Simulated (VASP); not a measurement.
# Co (P6_3/mmc) in VASP: single point with PBEsol

Aim: the single point of Co with PBEsol.

All numbers are computed with VASP 6.6.1; they aren't measurements. Logs are shortened: lines on timing, memory, paths and dates and some standing lists are left out, and cuts for length are marked.

### Step 1. The cell of the first run

It takes space group P6_3/mmc (No. 194, hexagonal). Conventional cell: a = 2.519 Å, b = 2.519 Å, c = 4.214 Å, α = 90.00°, β = 90.00°, γ = 120.00°. Within 3.3 Å of Co (site symmetry -6m2) lie 12 Co at 2.52 to 2.56 Å.

### Step 2. Single point, PBEsol, collinear spin, ferromagnetic start (zz strain of +3 %)

The input, INCAR:

```
ALGO = Normal
EDIFF = 1E-6
ENCUT = 520
GGA = PS
ISIF = 2
ISMEAR = -1
ISPIN = 2
LASPH = T
LCHARG = F
LMAXMIX = 4
LORBIT = 11
LREAL = F
LWAVE = F
MAGMOM = 2 2
NBANDS = 20
NELM = 150
PREC = Accurate
SIGMA = 0.05
```

The input, KPOINTS:

```
k-points
0
Gamma
  19 19 10
```

The input, POSCAR:

```
Co
1.0
    2.5190008694      0.0000000000      0.0000000000
   -1.2595004347      2.1815187451      0.0000000000
    0.0000000000      0.0000000000      4.2137300000
Co
2
Direct
    0.3333333333      0.6666666667      0.2500000000
    0.6666666667      0.3333333333      0.7500000000
```

Potentials or basis: VASP PAW PBE potentials, release 64 (Co).

The run is started by

```
cat potpaw_PBE.64/Co/POTCAR > POTCAR
mpirun -np 1 vasp_std > vasp.out
```

OUTCAR:

```text
EDIFF = 1E-6
   ENCUT = 520
   GGA = PS
   ISIF = 2
   ISMEAR = -1
   ISPIN = 2
   LASPH = T
   LORBIT = 11
   LREAL = F
   NELM = 150
   PREC = Accurate

 ion  position               nearest neighbor table
   1  0.333  0.667  0.250-   2 2.56   2 2.56   2 2.56   2 2.56   2 2.56   2 2.56
   2  0.667  0.333  0.750-   1 2.56   1 2.56   1 2.56   1 2.56   1 2.56   1 2.56

  LATTYP: Found a hexagonal cell.
 ALAT       =     2.5190008694
 C/A-ratio  =     1.6727783032

  Lattice vectors:

 A1 = (   2.5190008694,   0.0000000000,   0.0000000000)
 A2 = (  -1.2595004347,   2.1815187451,   0.0000000000)
 A3 = (   0.0000000000,   0.0000000000,   4.2137300000)

Analysis of symmetry for initial positions (statically):
=====================================================================
 Subroutine PRICEL returns:
 Original cell was already a primitive cell.

 Routine SETGRP: Setting up the symmetry group for a
 hexagonal supercell.

 Subroutine GETGRP returns: Found 24 space group operations
 (whereof 12 operations were pure point group operations)
 out of a pool of 24 trial point group operations.

The static configuration has the point symmetry D_3d.
 The point group associated with its full space group is D_6h.

Analysis of symmetry for dynamics (positions and initial velocities):
=====================================================================
 Subroutine PRICEL returns:
 Original cell was already a primitive cell.

 Routine SETGRP: Setting up the symmetry group for a
 hexagonal supercell.

 Subroutine GETGRP returns: Found 24 space group operations
 (whereof 12 operations were pure point group operations)
 out of a pool of 24 trial point group operations.

The dynamic configuration has the point symmetry D_3d.
 The point group associated with its full space group is D_6h.

Analysis of structural, dynamic, and magnetic symmetry:
=====================================================================
 Subroutine PRICEL returns:
 Original cell was already a primitive cell.

 Routine SETGRP: Setting up the symmetry group for a
 hexagonal supercell.

 Subroutine GETGRP returns: Found 24 space group operations
 (whereof 12 operations were pure point group operations)
 out of a pool of 24 trial point group operations.

The overall configuration has the point symmetry D_3d.
 The point group associated with its full space group is D_6h.

 Subroutine INISYM returns: Found 24 space group operations
 (whereof 12 operations are pure point group operations),
 and found     1 'primitive' translations

----------------------------------------------------------------------------------------

                                     Primitive cell

  volume of cell :      23.1555

  direct lattice vectors                    reciprocal lattice vectors
     2.519000869  0.000000000  0.000000000     0.396982793  0.229198122  0.000000000
    -1.259500435  2.181518745  0.000000000     0.000000000  0.458396244  0.000000000
     0.000000000  0.000000000  4.213730000     0.000000000  0.000000000  0.237319430

  length of vectors
     2.519000869  2.519000869  4.213730000     0.458396244  0.458396244  0.237319430

  position of ions in fractional coordinates (direct lattice)
     0.333333333  0.666666667  0.250000000
     0.666666667  0.333333333  0.750000000

  ion indices of the primitive-cell ions
   primitive index   ion index
                 1           1
                 2           2

----------------------------------------------------------------------------------------

 KPOINTS: k-points

Automatic generation of k-mesh.
 Grid dimensions read from file:
 generate k-points for:   19   19   10

 Generating k-lattice:

  Cartesian coordinates                     Fractional coordinates (reciprocal lattice)
     0.020893831  0.012063059  0.000000000     0.052631579  0.000000000  0.000000000
     0.000000000  0.024126118  0.000000000     0.000000000  0.052631579  0.000000000
     0.000000000  0.000000000  0.023731943     0.000000000  0.000000000  0.100000000

  Length of vectors
     0.024126118  0.024126118  0.023731943

  Shift w.r.t. Gamma in fractional coordinates (k-lattice)
     0.000000000  0.000000000  0.000000000

 Subroutine IBZKPT returns following result:
 ===========================================

 Found    240 irreducible k-points:

 Following reciprocal coordinates:
            Coordinates               Weight
  0.000000  0.000000  0.000000      1.000000
  0.052632 -0.000000  0.000000      6.000000
  0.105263 -0.000000  0.000000      6.000000
  0.157895  0.000000  0.000000      6.000000
  0.210526  0.000000  0.000000      6.000000
  0.263158  0.000000  0.000000      6.000000
[... 16 lines left out ...]
  0.263158  0.105263  0.000000     12.000000
  0.315789  0.105263  0.000000     12.000000
 [... further k-points ...]
   k-points           NKPTS =    240   k-points in BZ     NKDIM =    240   number of bands    NBANDS=     20
   number of dos      NEDOS =    301   number of ions     NIONS =      2
   total plane-waves  NPLWV =  12800
   dimension x,y,z NGX =    20 NGY =   20 NGZ =   32
   dimension x,y,z NGXF=    40 NGYF=   40 NGZF=   64
   ions per type =               2
   NGX,Y,Z   is equivalent  to a cutoff of  13.20, 13.20, 12.63 a.u.
   NGXF,Y,Z  is equivalent  to a cutoff of  26.40, 26.40, 25.25 a.u.
 SYSTEM =  unknown system
   PREC   = accura    normal or accurate (medium, high low for compatibility)
   ISTART =      0    job   : 0-new  1-cont  2-samecut
   ICHARG =      2    charge: 1-file 2-atom 10-const
   ISPIN  =      2    spin polarized calculation?
   LNONCOLLINEAR =      F non collinear calculations
   LSORBIT =      F    spin-orbit coupling
   LASPH  =      T    aspherical Exc in radial PAW
   ENCUT  =  520.0 eV  38.22 Ry    6.18 a.u.   4.68  4.68  7.83*2*pi/ulx,y,z
   NELM   =    150;   NELMIN=  2; NELMDL= -5     # of ELM steps
   EDIFF  = 0.1E-05   stopping-criterion for ELM
   LREAL  =      F    real-space projection
   EDIFFG = 0.1E-04   stopping-criterion for IOM
   NSW    =      0    number of steps for IOM
   IBRION =     -1    ionic relax: 0-MD 1-quasi-New 2-CG
   NFREE  =      0    steps in history (QN), initial steepest desc. (CG)
   ISIF   =      2    stress and relaxation
   ISYM   =      2    0-nonsym 1-usesym 2-fastsym
   POTIM  = 0.5000    time-step for ionic-motion
   TEBEG  =    0.0;   TEEND  =   0.0 temperature during run
   PSTRESS=    0.0 pullay stress
   NELECT =      18.0000    total number of electrons
   NUPDOWN=      -1.0000    fix difference up-down
   EMIN   =  10.00;   EMAX   =-10.00  energy-range for DOS
   EFERMI =   0.00;   METHOD = LEGACY
   ISMEAR =    -1;   SIGMA  =   0.05  broadening in eV -4-tet -1-fermi 0-gaus
   EFERMI_NEDOS =   21; number of points for ismear=-14 and -15
   IALGO  =     38    algorithm
   IMIX   =      4    mixing-type and parameters
     AMIX     =   0.40;   BMIX     =  1.00
     AMIX_MAG =   1.60;   BMIX_MAG =  1.00
  volume/ion in A,a.u.               =      11.58        78.13
  Fermi-wavevector in a.u.,A,eV,Ry     =   1.505270  2.844547 30.828585  2.265837
  Thomas-Fermi vector in A             =   2.616141
   LORBIT       =     11    0 simple, 1 ext, 2 COOP (PROOUT), +10 PAW based schemes
   GGA     = PS    functional components
   LHFCALC =     F    Hartree Fock is set to
   AEXX    =    0.0000 exact exchange contribution
   IVDW    =     0    specifies the selected vdW correction
   LEPSILON=     F    determine dielectric tensor
   LRPA    =     F    only Hartree local field effects (RPA)
 spin polarized calculation
  energy-cutoff  :      520.00
  volume of cell :       23.16
 maximum number of plane-waves:       640
 NGX is ok and might be reduce to    20

 number of electron      17.9999991 magnetization       3.3427575

 Free energy of the ion-electron system (eV)
  ---------------------------------------------------
  ext. energy  EPLUGINS =         0.00000000
  ---------------------------------------------------
  free energy    TOTEN  =       -15.28507671 eV

  energy without entropy =      -15.26815291  energy(sigma->0) =      -15.27661481

 E-fermi :   9.2068     XC(G=0): -13.1988

 val. band max:        9.2065840226   @ k =   0.0526   0.0526   0.1000
 cond. band min:       9.2075817991   @ k =   0.1579   0.0526   0.1000
 fundamental gap:      0.0009977765
 Fermi energy:         9.2067722371

 spin component 1

 k-point     1 :       0.0000    0.0000    0.0000
  band No.  band energies     occupation
      1       0.5878      1.00000
      2       4.2750      1.00000
      3       6.5054      1.00000
      4       6.6970      1.00000
      5       6.6970      1.00000
      6       6.9441      1.00000
[... 12 lines left out ...]
     19      34.5643      0.00000
     20      34.5643      0.00000
[... 507 lines left out ...]
 k-point    24 :       0.3158    0.1053    0.0000
  band No.  band energies     occupation
      1       4.3089      1.00000
      2       5.0838      1.00000
      3       5.2001      1.00000
      4       6.1500      1.00000
      5       6.5521      1.00000
      6       6.8143      1.00000
[... 12 lines left out ...]
     19      31.3670      0.00000
     20      33.3801      0.00000

 [... further k-points ...]

 spin component 2

 k-point     1 :       0.0000    0.0000    0.0000
  band No.  band energies     occupation
      1       0.6415      1.00000
      2       5.2276      1.00000
      3       8.1380      1.00000
      4       8.3665      1.00000
      5       8.3665      1.00000
      6       8.6589      0.99998
[... 12 lines left out ...]
     19      34.8918      0.00000
     20      34.8918      0.00000
[... 507 lines left out ...]
 k-point    24 :       0.3158    0.1053    0.0000
  band No.  band energies     occupation
      1       4.7076      1.00000
      2       6.3917      1.00000
      3       6.4665      1.00000
      4       7.2919      1.00000
      5       8.1941      1.00000
      6       8.3722      1.00000
[... 12 lines left out ...]
     19      31.7356      0.00000
     20      33.7483      0.00000

 [... further k-points ...]

------------------------ aborting loop because EDIFF is reached ----------------------------------------

  FORCE on cell =-STRESS in cart. coord.  units (eV):
  Direction    XX          YY          ZZ          XY          YZ          ZX
  --------------------------------------------------------------------------------------
  -------------------------------------------------------------------------------------
  Total       -2.6070571     -2.6070571     -3.7037187     -0.0000000     -0.0000000      0.0000000
  in kB     -180.3877964   -180.3877964   -256.2681369     -0.0000000     -0.0000000      0.0000000
  external PRESSURE =    -205.6812432 kB  Pullay stress =       0.0000000 kB

 VOLUME and BASIS-vectors are now :
 -----------------------------------------------------------------------------
  energy-cutoff  :      520.00
  volume of cell :       23.16
      direct lattice vectors                 reciprocal lattice vectors
     2.519000869  0.000000000  0.000000000     0.396982793  0.229198122  0.000000000
    -1.259500435  2.181518745  0.000000000     0.000000000  0.458396244  0.000000000
     0.000000000  0.000000000  4.213730000     0.000000000  0.000000000  0.237319430

 POSITION                                       TOTAL-FORCE (eV/Angst)
 -----------------------------------------------------------------------------------
     -0.00000      1.45435      1.05343         0.000000     -0.000000      0.000000
      1.25950      0.72717      3.16030        -0.000000      0.000000      0.000000
 -----------------------------------------------------------------------------------
    total drift:                               -0.000000      0.000000     -0.000000

  FREE ENERGIE OF THE ION-ELECTRON SYSTEM (eV)
  ---------------------------------------------------
  free  energy   TOTEN  =       -15.2850767133 eV

  energy  without entropy=      -15.2681529111  energy(sigma->0) =      -15.27661481

 total charge

# of ion       s       p       d       tot
------------------------------------------
    1        0.464   0.472   7.215   8.151
    2        0.464   0.472   7.215   8.151
--------------------------------------------------
tot          0.928   0.944  14.430  16.303

 magnetization (x)

# of ion       s       p       d       tot
------------------------------------------
    1       -0.013  -0.048   1.758   1.697
    2       -0.013  -0.048   1.758   1.697
--------------------------------------------------
tot         -0.026  -0.096   3.517   3.395
```

Wall time 4.1 min (1 thread of AMD EPYC (Zen 3), shared host); peak memory 0.23 GiB.

Results:

| Quantity | Value |
| --- | --- |
| Free energy | -15.2851 eV |
| Pressure | -20.6 GPa |
| Net moment | 3.34 μB per cell |
| Site moments | Co +1.70 μB |
| Valence electrons inside the program's atomic spheres | Co 8.15 |

Caveat: the cell differs from its parent crystal (zz strain of +3 %); the stress differs along the axes, from -26 to -18 GPa; the PAW data sets were made with another functional, which shifts forces and pressure a little.
